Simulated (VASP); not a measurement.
Crystal: InSe.

```xyz
4
Lattice="2.0185 1.1654 8.3027 -2.0185 1.1654 8.3027 0.0000 -2.3308 8.3027" Properties=species:S:1:pos:R:3 pbc="T T T"
In    0.0000    0.0000   -0.0096
In    0.0000    0.0000    2.7837
Se    0.0000    0.0000   15.3116
Se    0.0000    0.0000   20.6713
```

Base run:

- Program: VASP 6.6.1
- Functional: PBEsol
- Potentials or basis: VASP PAW PBE potentials, release 64 (In_d, Se)
- Cutoff: 520 eV
- k mesh: 12 × 12 × 12
- Occupations: gaussian, width 0.02 eV
- Spin: no spin polarisation

Its results: band gap on the k mesh 0.19 eV; pressure -0.7 GPa; largest force 0.148 eV/Å.

Task: The run is repeated on the same cell with these changes: functional from PBEsol to PBE; dispersion from none to D3(BJ). What comes out?

Result: Band gap on the k mesh 0.28 eV; pressure 0.0 GPa; largest force 0.015 eV/Å.

Several settings changed at once.

Caveats: spin-orbit coupling is left out, which moves the levels of the heavy elements; the PAW data sets were made with another functional, which shifts forces and pressure a little (at least some runs).

A k mesh can miss the band edges.

Wall-clock times with 4 atoms in the input: PBEsol single point, 20 min; PBE+D3(BJ) single point, 20 min. They ran on one MPI rank of Intel Xeon 6975P-C (Granite Rapids). Launch command: `mpirun -np 1 vasp_std > vasp.out`. This isn't a like-for-like benchmark. The hosts were shared with other jobs.
